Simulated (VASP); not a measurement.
# Si16Ni7 (a cell with a defect) in VASP: a series of runs

Si16Ni7 (a cell with a defect) is run at these levels: PBE; tasks: single point.

Everything below comes from runs of VASP 6.6.1. Logs are shortened: lines on timing, memory, paths and dates and some standing lists are left out, and cuts for length are marked.

## Step 1: The cell of the first run

The cell holds a defect, 23 atoms: a = 7.617 Å, b = 7.617 Å, c = 7.617 Å, α = 60.00°, β = 60.00°, γ = 60.00°.

## Step 2: Single point, PBE, collinear spin, zero start

INCAR reads:

```
SYSTEM = Si16Ni7
PREC     = Accurate       ! precision mode
ENCUT    = 520            ! plane-wave cutoff, eV
EDIFF    = 1E-6           ! SCF threshold, eV
ISMEAR   = 0              ! smearing method
SIGMA    = 0.05           ! smearing width, eV
LREAL    = Auto         
LASPH    = .TRUE.         ! aspherical terms in the spheres
NELM     = 150            ! most SCF steps
ALGO     = Normal         ! electronic algorithm
ISIF     = 2              ! what is computed and relaxed
LWAVE    = .FALSE.        ! write WAVECAR
LCHARG   = .FALSE.        ! write CHGCAR
ISPIN    = 2              ! spin polarisation
MAGMOM   = 0 0 0 0 0 0 0 0 0 0 0 0 0 0 0 0 0 0 0 0 0 0 0 ! initial moments
LORBIT   = 11             ! projections on sites
LMAXMIX  = 4              ! l up to which the mixer works
GGA      = PE             ! functional
NELECT   = 136.0        
NBANDS   = 88             ! bands
```

KPOINTS reads:

```
Automatic mesh
0
G
  2 2 2
  0 0 0
```

POSCAR reads:

```
Si16Ni7
1.0
    0.0000000000      5.3863100000      5.3863100000
    5.3863100000      0.0000000000      5.3863100000
    5.3863100000      5.3863100000      0.0000000000
Si Ni
16 7
Direct
    0.1393231173      0.1183857780      0.1404741836
    0.3735398631      0.3723798853      0.3634002685
    0.1209261071      0.0846714170      0.6518296385
    0.3735155422      0.3818455492      0.8643718056
    0.1362282342      0.6096187371      0.1262341937
    0.3593849036      0.8983254770      0.3603880022
    0.0886740644      0.6299654123      0.6340296047
    0.3786213567      0.8749100962      0.8795026651
    0.6353994664      0.1199419454      0.1262388351
    0.8480870020      0.3576384389      0.3787369275
    0.6287364634      0.1331890478      0.6018282461
    0.8911484857      0.3558400835      0.8701131201
    0.6202583030      0.6332644241      0.1210865138
    0.8655898936      0.8532229857      0.4112263312
    0.6297206251      0.6174038442      0.6085510303
    0.8979328149      0.8640086627      0.8708359712
    0.0066195596     -0.0194288855      0.0465985062
   -0.0044187022      0.4888215680      0.0092843709
    0.0006549010      0.4520316320      0.4991581435
    0.5331607353      0.0102212832     -0.0333946617
    0.4902600296     -0.0059421942      0.5041699234
    0.5179528286      0.4984972087     -0.0182379960
    0.4532978050      0.5339132913      0.4931195011
```

Potentials or basis: VASP PAW PBE potentials, release 64 (Si, Ni).

On the command line:

```bash
$ cat potpaw_PBE.64/Si/POTCAR potpaw_PBE.64/Ni/POTCAR > POTCAR
$ mpirun -np 1 vasp_std > vasp.out
```

OUTCAR:

```text
SYSTEM = Si16Ni7
   PREC = Accurate
   ENCUT = 520
   EDIFF = 1E-6
   ISMEAR = 0
   LREAL = Auto
   LASPH = .TRUE.
   NELM = 150
   ISIF = 2
   ISPIN = 2
   LORBIT = 11
   GGA = PE
   NELECT = 136.0

 ion  position               nearest neighbor table
   1  0.139  0.118  0.140-  17 2.27  18 2.31   6 2.37  20 2.47  10 2.60   4 2.69   8 2.72  12 2.80
                            14 2.90
   2  0.374  0.372  0.363-  23 2.33  19 2.34  21 2.36  22 2.38   5 2.56   9 2.64  11 2.66  13 2.74
                             7 2.85   3 2.92
   3  0.121  0.085  0.652-  19 2.30  21 2.31  16 2.39  17 2.47   6 2.60   8 2.63  12 2.65   2 2.92
                            10 2.94
   4  0.374  0.382  0.864-  20 2.32  23 2.33  18 2.36  22 2.36   5 2.64  15 2.65   1 2.69  11 2.75
                             7 2.78   9 2.82
   5  0.136  0.610  0.126-  17 2.33  19 2.34  18 2.36  22 2.38   2 2.56   4 2.64  16 2.66   8 2.74
                            14 2.85  10 2.92
   6  0.359  0.898  0.360-  23 2.27  21 2.31   1 2.37  20 2.47   3 2.60   9 2.69  13 2.72  15 2.80
                             7 2.90
   7  0.089  0.630  0.634-  23 2.27  18 2.34  14 2.40  19 2.52  12 2.56  16 2.56   4 2.78   2 2.85
                             6 2.90
   8  0.379  0.875  0.880-  17 2.33  21 2.34  22 2.35  20 2.36  13 2.60   3 2.63   1 2.72   5 2.74
                            11 2.74  15 2.85
   9  0.635  0.120  0.126-  20 2.32  17 2.33  21 2.36  22 2.36   2 2.64  12 2.65   6 2.69  16 2.75
[... 25 lines left out ...]
  22  0.518  0.498  0.982-  12 2.32  15 2.32  13 2.35   8 2.35   4 2.36   9 2.36   2 2.38   5 2.38

  23  0.453  0.534  0.493-   6 2.27   7 2.27   4 2.33   2 2.33  13 2.33  15 2.36  10 2.47  11 2.51

  LATTYP: Found a face centered cubic cell.
 ALAT       =    10.7726200000

  Lattice vectors:

 A1 = (   0.0000000000,   5.3863100000,   5.3863100000)
 A2 = (   5.3863100000,   0.0000000000,   5.3863100000)
 A3 = (   5.3863100000,   5.3863100000,   0.0000000000)

Analysis of symmetry for initial positions (statically):
=====================================================================
 Subroutine PRICEL returns:
 Original cell was already a primitive cell.

 Routine SETGRP: Setting up the symmetry group for a
 face centered cubic supercell.

 Subroutine GETGRP returns: Found  1 space group operations
 (whereof  1 operations were pure point group operations)
 out of a pool of 48 trial point group operations.

The static configuration has the point symmetry C_1 .

Analysis of symmetry for dynamics (positions and initial velocities):
=====================================================================
 Subroutine PRICEL returns:
 Original cell was already a primitive cell.

 Routine SETGRP: Setting up the symmetry group for a
 face centered cubic supercell.

 Subroutine GETGRP returns: Found  1 space group operations
 (whereof  1 operations were pure point group operations)
 out of a pool of 48 trial point group operations.

The dynamic configuration has the point symmetry C_1 .

Analysis of structural, dynamic, and magnetic symmetry:
=====================================================================
 Subroutine PRICEL returns:
 Original cell was already a primitive cell.

 Routine SETGRP: Setting up the symmetry group for a
 face centered cubic supercell.

 Subroutine GETGRP returns: Found  1 space group operations
 (whereof  1 operations were pure point group operations)
 out of a pool of 48 trial point group operations.

The overall configuration has the point symmetry C_1 .

 Subroutine INISYM returns: Found  1 space group operations
 (whereof  1 operations are pure point group operations),
 and found     1 'primitive' translations

----------------------------------------------------------------------------------------

                                     Primitive cell

  volume of cell :     312.5389

  direct lattice vectors                    reciprocal lattice vectors
     0.000000000  5.386310000  5.386310000    -0.092827929  0.092827929  0.092827929
[... 43 lines left out ...]
  ---------------------------------------------------
  free energy    TOTEN  =      -110.66945350 eV

  energy without entropy =     -110.66285164  energy(sigma->0) =     -110.66615257

 E-fermi :  10.1277     XC(G=0): -11.5060

 val. band max:       10.0832826824   @ k =   0.5000   0.5000   0.5000
 cond. band min:      10.1778919548   @ k =   0.5000   0.0000   0.0000
 fundamental gap:      0.0946092724
 Fermi energy:        10.1276890252

 spin component 1

 k-point     1 :       0.0000    0.0000    0.0000
  band No.  band energies     occupation
      1      -3.7267      1.00000
      2      -0.6467      1.00000
      3      -0.5889      1.00000
      4      -0.5097      1.00000
      5      -0.3222      1.00000
      6       0.0463      1.00000
[... 653 lines left out ...]
     79      12.3528      0.00000
     80      12.4270      0.00000
 Fermi energy:        10.1276890252

 spin component 2

 k-point     1 :       0.0000    0.0000    0.0000
  band No.  band energies     occupation
      1      -3.7267      1.00000
      2      -0.6467      1.00000
      3      -0.5889      1.00000
      4      -0.5097      1.00000
      5      -0.3222      1.00000
      6       0.0463      1.00000
[... 653 lines left out ...]
     79      12.3528      0.00000
     80      12.4270      0.00000
 [bands above 80 left out]

------------------------ aborting loop because EDIFF is reached ----------------------------------------

  FORCE on cell =-STRESS in cart. coord.  units (eV):
  Direction    XX          YY          ZZ          XY          YZ          ZX
  --------------------------------------------------------------------------------------
  -------------------------------------------------------------------------------------
  Total       35.0275748     34.1835548     34.4958287      0.0038270      0.0040300     -1.1428146
  in kB      179.5629043    175.2361792    176.8369985      0.0196183      0.0206593     -5.8584448
  external PRESSURE =     177.2120273 kB  Pullay stress =       0.0000000 kB

 VOLUME and BASIS-vectors are now :
 -----------------------------------------------------------------------------
  energy-cutoff  :      520.00
  volume of cell :      312.54
      direct lattice vectors                 reciprocal lattice vectors
     0.000000000  5.386310000  5.386310000    -0.092827929  0.092827929  0.092827929
     5.386310000  0.000000000  5.386310000     0.092827929 -0.092827929  0.092827929
     5.386310000  5.386310000  0.000000000     0.092827929  0.092827929 -0.092827929

 POSITION                                       TOTAL-FORCE (eV/Angst)
 -----------------------------------------------------------------------------------
      1.39430      1.50707      1.38810        -0.023467     -0.033962     -0.016051
      3.96314      3.96939      4.01776         0.086782      0.126625     -0.089756
      3.96702      4.16230      1.10741         0.004779     -0.131089      0.090898
      6.71251      6.66765      4.06861        -0.043809      0.035377     -0.033374
      3.96353      1.41370      4.01736         0.085883     -0.126587     -0.089358
      6.77982      3.87692      6.77442        -0.022107      0.033295     -0.015753
[... 15 lines left out ...]
      7.97313      8.07793      5.47492         0.146553      0.000246     -0.203433
      5.53192      5.09770      5.31743        -0.056639      0.052285      0.000023
 -----------------------------------------------------------------------------------
    total drift:                                0.003024      0.000975      0.001828

  FREE ENERGIE OF THE ION-ELECTRON SYSTEM (eV)
  ---------------------------------------------------
  free  energy   TOTEN  =      -110.6694535015 eV

  energy  without entropy=     -110.6628516406  energy(sigma->0) =     -110.66615257

 total charge

# of ion       s       p       d       tot
------------------------------------------
    1        0.773   0.865   0.000   1.638
    2        0.751   0.877   0.000   1.628
    3        0.775   0.866   0.000   1.642
    4        0.751   0.874   0.000   1.625
    5        0.751   0.877   0.000   1.628
    6        0.773   0.865   0.000   1.638
[... 15 lines left out ...]
   22        0.556   0.823   8.447   9.826
   23        0.552   0.799   8.470   9.822
--------------------------------------------------
tot         16.037  19.538  59.356  94.931

 magnetization (x)

# of ion       s       p       d       tot
------------------------------------------
    1       -0.000  -0.000   0.000  -0.000
    2       -0.000  -0.000   0.000  -0.000
    3       -0.000  -0.000   0.000  -0.000
    4       -0.000  -0.000   0.000  -0.000
    5       -0.000  -0.000   0.000  -0.000
    6        0.000  -0.000   0.000  -0.000
[... 15 lines left out ...]
   22       -0.000  -0.000   0.000   0.000
   23        0.000  -0.000   0.000   0.000
--------------------------------------------------
tot         -0.000  -0.000   0.000   0.000
```

Wall time 20 min (1 thread of Oxide Virtual Turin-like, shared host); peak memory 0.77 GiB.

What came out:

- Free energy: -110.6695 eV
- Largest force: 0.251 eV/Å
- Net moment: 0.00 μB per cell
- Valence electrons inside the program's atomic spheres: Si 1.64, 1.63, 1.62 (each value once); Ni 9.82, 9.86, 9.79, 9.83 (each value once)

Forces in eV/Å, atoms in the order of the input:
```
Si  -0.023 -0.034 -0.016
Si   0.087  0.127 -0.090
Si   0.005 -0.131  0.091
Si  -0.044  0.035 -0.033
Si   0.086 -0.127 -0.089
Si  -0.022  0.033 -0.016
Si  -0.018 -0.028  0.096
Si  -0.064 -0.035  0.016
Si  -0.043 -0.036 -0.033
Si   0.005  0.131  0.091
Si  -0.054  0.012  0.090
Si   0.174  0.029 -0.171
Si  -0.064  0.035  0.016
Si  -0.022  0.028  0.092
Si   0.175 -0.030 -0.172
Si  -0.052 -0.010  0.091
Ni  -0.057 -0.053 -0.001
Ni   0.030  0.077  0.102
Ni  -0.127 -0.001  0.097
Ni  -0.087  0.000 -0.059
Ni   0.027 -0.074  0.102
Ni   0.147  0.000 -0.203
Ni  -0.057  0.052  0.000
```

Levels at points of the mesh, in eV from the Fermi level:
Spin up:
```tsv
k point	band 66	band 67	band 68	band 69	band 70	band 71
(0.00, 0.00, 0.00)	-0.50	-0.42	0.06	0.59	0.90	1.02
(0.50, 0.00, 0.00)	-0.31	-0.30	0.05	0.21	0.30	0.37
(0.00, 0.50, 0.00)	-0.38	-0.28	-0.05	0.28	0.33	0.41
(0.00, 0.00, 0.50)	-0.31	-0.30	0.05	0.21	0.30	0.37
(0.50, 0.50, 0.50)	-0.38	-0.28	-0.04	0.28	0.33	0.41
(0.50, 0.50, 0.00)	-1.18	-1.02	-0.45	-0.30	0.64	0.70
(0.00, 0.50, 0.50)	-1.15	-1.07	-0.87	-0.16	0.85	0.87
(0.50, 0.00, 0.50)	-1.14	-1.02	-0.47	-0.27	0.51	0.78
```
Spin down:
| k point | band 66 | band 67 | band 68 | band 69 | band 70 | band 71 |
| --- | --- | --- | --- | --- | --- | --- |
| (0.00, 0.00, 0.00) | -0.50 | -0.42 | 0.06 | 0.59 | 0.90 | 1.02 |
| (0.50, 0.00, 0.00) | -0.31 | -0.30 | 0.05 | 0.21 | 0.30 | 0.37 |
| (0.00, 0.50, 0.00) | -0.38 | -0.28 | -0.05 | 0.28 | 0.33 | 0.41 |
| (0.00, 0.00, 0.50) | -0.31 | -0.30 | 0.05 | 0.21 | 0.30 | 0.37 |
| (0.50, 0.50, 0.50) | -0.38 | -0.28 | -0.04 | 0.28 | 0.33 | 0.41 |
| (0.50, 0.50, 0.00) | -1.18 | -1.02 | -0.45 | -0.30 | 0.64 | 0.70 |
| (0.00, 0.50, 0.50) | -1.15 | -1.07 | -0.87 | -0.16 | 0.85 | 0.87 |
| (0.50, 0.00, 0.50) | -1.14 | -1.02 | -0.47 | -0.27 | 0.51 | 0.78 |

Caveat: the k points lie up to 0.51 Å⁻¹ apart; the cell carries a net charge on a neutralising background, which shifts energy and pressure; the cell is charged against a uniform background, so pressure and absolute levels hang on convention; no moment was typed at the start, so none could form.

## Step 3: Single point, PBE, collinear spin, zero start

INCAR reads:

```
SYSTEM = Si16Ni7
PREC     = Accurate       ! precision mode
ENCUT    = 520            ! plane-wave cutoff, eV
EDIFF    = 1E-7           ! SCF threshold, eV
ISMEAR   = 0              ! smearing method
SIGMA    = 0.05           ! smearing width, eV
LREAL    = Auto         
LASPH    = .True.         ! aspherical terms in the spheres
NELM     = 150            ! most SCF steps
ALGO     = Normal         ! electronic algorithm
ISIF     = 2              ! what is computed and relaxed
LWAVE    = .False.        ! write WAVECAR
LCHARG   = .True.         ! write CHGCAR
ISPIN    = 2              ! spin polarisation
MAGMOM   = 0 0 0 0 0 0 0 0 0 0 0 0 0 0 0 0 0 0 0 0 0 0 0 ! initial moments
LORBIT   = 11             ! projections on sites
LMAXMIX  = 4              ! l up to which the mixer works
GGA      = PE             ! functional
LELF     = .True.         ! ELF
LVHAR    = .True.       
NELECT   = 136.0        
NBANDS   = 88             ! bands
```

KPOINTS reads:

```
Automatic mesh
0
Gamma
  2 2 2
  0 0 0
```

POSCAR reads:

```
Si16Ni7
1.0
    0.0000000000      5.3863100000      5.3863100000
    5.3863100000      0.0000000000      5.3863100000
    5.3863100000      5.3863100000      0.0000000000
Si Ni
16 7
Direct
    0.1410888902      0.1100778641      0.1434623146
    0.4073646894      0.3817941225      0.3405347074
    0.0812783705      0.0896859817      0.6666345791
    0.3714025000      0.3777994583      0.8708943600
    0.1590829343      0.6302179043      0.0921578966
    0.3565418626      0.8944665272      0.3590933311
    0.0799726529      0.6096044416      0.6492285999
    0.3711813839      0.8840131741      0.8725767733
    0.6291919700      0.1202619233      0.1283379531
    0.8331015111      0.3379272637      0.4186788358
    0.6275972790      0.1107480817      0.6056989850
    0.9003387291      0.3518712254      0.8602532160
    0.6274117160      0.6276909424      0.1287200328
    0.8502464582      0.8396390108      0.4197547115
    0.6394063840      0.6130025936      0.5993726689
    0.8945116416      0.8437659548      0.8715107374
   -0.0045492183     -0.0159819060      0.0591882940
   -0.0043263384      0.4710074244      0.0612474960
    0.0832354618      0.3902205777      0.4164121634
    0.5293612882      0.0027749981     -0.0291819446
    0.4389480925      0.0280239162      0.5042070546
    0.5367274628      0.5048234320     -0.0370169003
    0.4406265143      0.5383821206      0.5045979530
```

Potentials or basis: VASP PAW PBE potentials, release 64 (Si, Ni).

On the command line:

```bash
$ cat potpaw_PBE.64/Si/POTCAR potpaw_PBE.64/Ni/POTCAR > POTCAR
$ mpirun -np 1 vasp_std > vasp.out
```

It took 38 min on 1 thread of Oxide Virtual Turin-like, shared host; peak memory 0.8 GiB.

Results (log left out):

- Free energy: -108.7639 eV
- Largest force: 1.765 eV/Å
- Net moment: 0.00 μB per cell
- Valence electrons inside the program's atomic spheres: Si 1.66, 1.68, 1.70, 1.62, 1.65, 1.63 (each value once); Ni 9.83, 9.79, 9.80 (each value once)

Forces on the atoms (eV/Å):
```
Si  -0.038  0.143  0.020
Si   0.141 -0.504 -0.019
Si  -0.307  1.209 -0.876
Si  -0.034  0.100 -0.012
Si   0.141  0.510 -0.024
Si  -0.039 -0.144  0.019
Si   0.070 -0.016  0.114
Si  -0.051 -0.114 -0.124
Si  -0.029 -0.101 -0.012
Si  -0.310 -1.215 -0.892
Si  -0.017  0.085  0.246
Si   0.085  0.036  0.189
Si  -0.052  0.112 -0.126
Si   0.066  0.017  0.114
Si   0.082 -0.034  0.184
Si  -0.012 -0.085  0.250
Ni  -0.380 -0.377  0.008
Ni  -0.261 -0.124  0.107
Ni   1.593  0.006  0.761
Ni  -0.083 -0.001 -0.079
Ni  -0.258  0.122  0.106
Ni   0.068 -0.001  0.034
Ni  -0.378  0.374  0.011
```

Levels at points of the mesh, in eV from the Fermi level:
Spin up:
```
           k point  band 65  band 66  band 67  band 68  band 69  band 70  band 71  band 72
(0.00, 0.00, 0.00)    -0.59    -0.32     0.11     0.38     0.41     0.57     0.57     0.92
(0.50, 0.00, 0.00)    -0.65    -0.52    -0.30     0.04     0.25     0.33     0.45     0.52
(0.00, 0.50, 0.00)    -0.97    -0.63    -0.35    -0.07     0.01     0.43     0.67     0.73
(0.00, 0.00, 0.50)    -0.64    -0.52    -0.30     0.03     0.24     0.33     0.45     0.52
(0.50, 0.50, 0.50)    -0.97    -0.63    -0.35    -0.06     0.01     0.43     0.67     0.73
(0.50, 0.50, 0.00)    -1.13    -0.95    -0.57    -0.21    -0.09     0.66     0.76     0.82
(0.00, 0.50, 0.50)    -1.06    -0.85    -0.75    -0.48    -0.11     0.80     0.82     0.91
(0.50, 0.00, 0.50)    -1.11    -0.74    -0.59    -0.12    -0.05     0.40     0.99     1.25
```
Spin down:
```csv
k point,band 65,band 66,band 67,band 68,band 69,band 70,band 71,band 72
"(0.00, 0.00, 0.00)",-0.59,-0.32,0.11,0.38,0.41,0.57,0.57,0.92
"(0.50, 0.00, 0.00)",-0.65,-0.52,-0.30,0.04,0.25,0.33,0.45,0.52
"(0.00, 0.50, 0.00)",-0.97,-0.63,-0.35,-0.07,0.01,0.43,0.67,0.73
"(0.00, 0.00, 0.50)",-0.64,-0.52,-0.30,0.03,0.24,0.33,0.45,0.52
"(0.50, 0.50, 0.50)",-0.97,-0.63,-0.35,-0.06,0.01,0.43,0.67,0.73
"(0.50, 0.50, 0.00)",-1.13,-0.95,-0.57,-0.21,-0.09,0.66,0.76,0.82
"(0.00, 0.50, 0.50)",-1.06,-0.85,-0.75,-0.48,-0.11,0.80,0.82,0.91
"(0.50, 0.00, 0.50)",-1.11,-0.74,-0.59,-0.12,-0.05,0.40,0.99,1.25
```

Caveat: the k points lie up to 0.51 Å⁻¹ apart; the cell carries a net charge on a neutralising background, which shifts energy and pressure; the cell is charged against a uniform background, so pressure and absolute levels hang on convention; no moment was typed at the start, so none could form.
